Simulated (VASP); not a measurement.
# Rh (Fm-3m) in VASP: single point with PBEsol

Aim: the single point of Rh with PBEsol.

Everything below comes from runs of VASP 6.6.1. Logs are shortened: lines on timing, memory, paths and dates and some standing lists are left out, and cuts for length are marked.

**1. The cell of the first run**

It takes space group Fm-3m (No. 225, cubic). Conventional cell: a = 3.780 Å, b = 3.780 Å, c = 3.780 Å, α = 90.00°, β = 90.00°, γ = 90.00°. Rh (site symmetry m-3m) has 12 Rh at 2.67 Å within 3.5 Å.

**2. Single point, PBEsol**

Input file INCAR:

```
PREC = Accurate
ENCUT = 500
EDIFF = 1E-6
ISMEAR = 0
SIGMA = 0.1
LREAL = F
LASPH = T
NELM = 120
ALGO = Normal
ISIF = 2
LWAVE = F
LCHARG = F
GGA = PS
NBANDS = 14
GGA_COMPAT = F
```

Input file KPOINTS:

```
regular mesh
0
Gamma
  18 18 18
```

Input file POSCAR:

```
Rh
1.0
    0.0000000000      1.8900863177      1.8900863177
    1.8900863177      0.0000000000      1.8900863177
    1.8900863177      1.8900863177      0.0000000000
Rh
1
Direct
    0.0000000000      0.0000000000      0.0000000000
```

Potentials or basis: VASP PAW PBE potentials, release 64 (Rh_pv).

The run is started by

```bash
$ cat potpaw_PBE.64/Rh_pv/POTCAR > POTCAR
$ mpirun -np 1 vasp_std > vasp.out
```

OUTCAR:

```text
PREC = Accurate
   ENCUT = 500
   EDIFF = 1E-6
   ISMEAR = 0
   LREAL = F
   LASPH = T
   NELM = 120
   ISIF = 2
   GGA = PS

 ion  position               nearest neighbor table
   1  0.000  0.000  0.000-

  LATTYP: Found a face centered cubic cell.
 ALAT       =     3.7801726354

  Lattice vectors:

 A1 = (   0.0000000000,   1.8900863177,   1.8900863177)
 A2 = (   1.8900863177,   0.0000000000,   1.8900863177)
 A3 = (   1.8900863177,   1.8900863177,   0.0000000000)

Analysis of symmetry for initial positions (statically):
=====================================================================
 Subroutine PRICEL returns:
 Original cell was already a primitive cell.

 Routine SETGRP: Setting up the symmetry group for a
 face centered cubic supercell.

 Subroutine GETGRP returns: Found 48 space group operations
 (whereof 48 operations were pure point group operations)
 out of a pool of 48 trial point group operations.

The static configuration has the point symmetry O_h .

Analysis of symmetry for dynamics (positions and initial velocities):
=====================================================================
 Subroutine PRICEL returns:
 Original cell was already a primitive cell.

 Routine SETGRP: Setting up the symmetry group for a
 face centered cubic supercell.

 Subroutine GETGRP returns: Found 48 space group operations
 (whereof 48 operations were pure point group operations)
 out of a pool of 48 trial point group operations.

The dynamic configuration has the point symmetry O_h .

 Subroutine INISYM returns: Found 48 space group operations
 (whereof 48 operations are pure point group operations),
 and found     1 'primitive' translations

----------------------------------------------------------------------------------------

                                     Primitive cell

  volume of cell :      13.5044

  direct lattice vectors                    reciprocal lattice vectors
     0.000000000  1.890086318  1.890086318    -0.264538183  0.264538183  0.264538183
     1.890086318  0.000000000  1.890086318     0.264538183 -0.264538183  0.264538183
     1.890086318  1.890086318  0.000000000     0.264538183  0.264538183 -0.264538183

  length of vectors
     2.672985705  2.672985705  2.672985705     0.458193573  0.458193573  0.458193573

  position of ions in fractional coordinates (direct lattice)
     0.000000000  0.000000000  0.000000000

  ion indices of the primitive-cell ions
   primitive index   ion index
                 1           1

[... 75 lines left out ...]
   IBRION =     -1    ionic relax: 0-MD 1-quasi-New 2-CG
   NFREE  =      0    steps in history (QN), initial steepest desc. (CG)
   ISIF   =      2    stress and relaxation
   ISYM   =      2    0-nonsym 1-usesym 2-fastsym
   POTIM  = 0.5000    time-step for ionic-motion
   TEBEG  =    0.0;   TEEND  =   0.0 temperature during run
   PSTRESS=    0.0 pullay stress
   NELECT =      15.0000    total number of electrons
   NUPDOWN=      -1.0000    fix difference up-down
   EMIN   =  10.00;   EMAX   =-10.00  energy-range for DOS
   EFERMI =   0.00;   METHOD = LEGACY
   ISMEAR =     0;   SIGMA  =   0.10  broadening in eV -4-tet -1-fermi 0-gaus
   EFERMI_NEDOS =   21; number of points for ismear=-14 and -15
   IALGO  =     38    algorithm
   IMIX   =      4    mixing-type and parameters
     AMIX     =   0.40;   BMIX     =  1.00
     AMIX_MAG =   1.60;   BMIX_MAG =  1.00
  volume/ion in A,a.u.               =      13.50        91.13
  Fermi-wavevector in a.u.,A,eV,Ry     =   1.695432  3.203901 39.109789  2.874488
  Thomas-Fermi vector in A             =   2.776477
   LORBIT       =      0    0 simple, 1 ext, 2 COOP (PROOUT), +10 PAW based schemes
   GGA     = PS    functional components
   LHFCALC =     F    Hartree Fock is set to
   AEXX    =    0.0000 exact exchange contribution
   IVDW    =     0    specifies the selected vdW correction
   LEPSILON=     F    determine dielectric tensor
   LRPA    =     F    only Hartree local field effects (RPA)
 non-spin polarized calculation
 Gauss-broadening in eV      SIGMA  =   0.10
  energy-cutoff  :      500.00
  volume of cell :       13.50
 maximum number of plane-waves:       351
   NGX =  9   NGY =  9   NGZ =  9

 number of electron      15.0000006 magnetization

 Free energy of the ion-electron system (eV)
  ---------------------------------------------------
  ext. energy  EPLUGINS =         0.00000000
  ---------------------------------------------------
  free energy    TOTEN  =        -8.14113414 eV

  energy without entropy =       -8.13454324  energy(sigma->0) =       -8.13783869

 E-fermi :  12.0945     XC(G=0): -14.3347

 val. band max:       12.0878028927   @ k =   0.5000   0.2222   0.1111
 cond. band min:      12.0974082717   @ k =   0.5000   0.3889   0.0556
 fundamental gap:      0.0096053790
 Fermi energy:        12.0945228727

 k-point     1 :       0.0000    0.0000    0.0000
  band No.  band energies     occupation
      1     -34.2832      2.00000
      2     -34.2832      2.00000
      3     -34.2832      2.00000
      4       3.8995      2.00000
      5       8.9016      2.00000
      6       8.9016      2.00000
      7       8.9016      2.00000
      8      11.0739      2.00000
      9      11.0739      2.00000
     10      28.0070      0.00000
     11      32.3916      0.00000
     12      33.5597      0.00000
     13      33.5597      0.00000
     14      33.5597      0.00000
[... 377 lines left out ...]
      1     -34.6620      2.00000
      2     -34.3603      2.00000
      3     -34.3262      2.00000
      4       5.7608      2.00000
      5       8.5412      2.00000
      6       9.3065      2.00000
      7       9.3613      2.00000
      8      10.8664      2.00000
      9      11.5715      2.00000
     10      27.6180      0.00000
     11      29.8084      0.00000
     12      32.3934      0.00000
     13      35.1397      0.00000
     14      36.9692      0.00000

 [... further k-points ...]
[... 5 lines left out ...]
  --------------------------------------------------------------------------------------
  -------------------------------------------------------------------------------------
  Total       -0.0068814     -0.0068814     -0.0068814      0.0000000     -0.0000000     -0.0000000
  in kB       -0.8164159     -0.8164159     -0.8164159      0.0000000     -0.0000000     -0.0000000
  external PRESSURE =      -0.8164159 kB  Pullay stress =       0.0000000 kB

 VOLUME and BASIS-vectors are now :
 -----------------------------------------------------------------------------
  energy-cutoff  :      500.00
  volume of cell :       13.50
      direct lattice vectors                 reciprocal lattice vectors
     0.000000000  1.890086318  1.890086318    -0.264538183  0.264538183  0.264538183
     1.890086318  0.000000000  1.890086318     0.264538183 -0.264538183  0.264538183
     1.890086318  1.890086318  0.000000000     0.264538183  0.264538183 -0.264538183

 POSITION                                       TOTAL-FORCE (eV/Angst)
 -----------------------------------------------------------------------------------
      0.00000      0.00000      0.00000        -0.000000      0.000000      0.000000
 -----------------------------------------------------------------------------------
    total drift:                                0.000000      0.000000      0.000000

  FREE ENERGIE OF THE ION-ELECTRON SYSTEM (eV)
  ---------------------------------------------------
  free  energy   TOTEN  =        -8.1411341442 eV

  energy  without entropy=       -8.1345432405  energy(sigma->0) =       -8.13783869
```

stdout:

```text
POSCAR found type information on POSCAR Rh
 POSCAR found :  1 types and       1 ions
 scaLAPACK will be used
 -----------------------------------------------------------------------------
|                                                                             |
|                                                                             |
|     You enforced a specific xc type in the INCAR file but a different       |
|     I HOPE YOU KNOW WHAT YOU ARE DOING!                                     |
|                                                                             |
 -----------------------------------------------------------------------------

 LDA part: xc-table for (Slater+PW92), standard interpolation
 POSCAR, INCAR and KPOINTS ok, starting setup
 FFT: planning ... GRIDC
 FFT: planning ... GRID_SOFT
 FFT: planning ... GRID
 WAVECAR not read
 entering main loop
```

Wall time 21 s (1 thread of Intel Xeon 8481C, shared host); peak memory 0.15 GiB.

What came out:

```yaml
Free_energy: -8.1411 eV
Pressure: -0.1 GPa
Band_gap_on_the_k_mesh: zero (an odd number of electrons rules out a gap without spin polarisation)
```

Caveat: the PAW data sets were made with another functional, which shifts forces and pressure a little.
